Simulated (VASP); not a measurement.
A run of VASP 6.6.1:

INCAR

```
ALGO = Normal
EDIFF = 1E-7
ENCUT = 520
GGA = PE
ISIF = 2
ISMEAR = -1
ISPIN = 2
LASPH = True
LCHARG = True
LELF = True
LORBIT = 11
LREAL = Auto
LVHAR = True
LWAVE = False
MAGMOM = 0.11 0 0 -0.33 0 -0.53 -0.09 0 0 0 -0.54 0 -0.38 0 0 0.12 0
NBANDS = 66
NELM = 150
PREC = Accurate
SIGMA = 0.02
```

KPOINTS

```
k-points
0
Gamma
  2 2 2
```

POSCAR

```
HO16
1.0
    2.8260000000      1.6315920000      6.7733330000
   -2.8260000000      1.6315920000      6.7733330000
    0.0000000000     -3.2631840000      6.7733330000
O H
16 1
Direct
    0.0307374390      0.2117353159     -0.1238310168
    0.5319944334      0.2655754666      0.5987736727
    0.0340018178      0.0674059226      0.4863826428
    0.5310823406      0.3665742019      1.0428799704
   -0.0447992269      0.7527237738     -0.0797552246
    0.4610861243      0.8644831519      0.5389485320
    0.0480069315      0.5360111778      0.5239297799
    0.4698497564      0.9474152200      1.0078188044
    0.5263810675      0.0080866584      0.0676435242
    0.9948907268      0.4803825881      0.4372858344
    0.5592837723     -0.0704756049      0.5517725925
    0.9232549028      0.6673808760      0.8554125699
    0.5718946350      0.4467000136      0.1022715483
    0.9574437709      0.9800552358      0.4739873324
    0.5857757872      0.3554856244      0.6321294138
    0.9520755524      1.1040571518      0.8911755117
    0.1718317167      0.3403030543      0.3654390911
```

Potentials or basis: VASP PAW PBE potentials, release 64 (O, H).

Launch:

```bash
$ cat potpaw_PBE.64/O/POTCAR potpaw_PBE.64/H/POTCAR > POTCAR
$ mpirun -np 1 vasp_std > vasp.out
```

Hardware: 1 thread of Intel Xeon 8259CL (shared host).

How long does it take, and how much memory?

It took 16 min on 1 thread of Intel Xeon 8259CL (shared host), peak memory 0.6 GiB. Counts: scf iterations 29, k points 8.
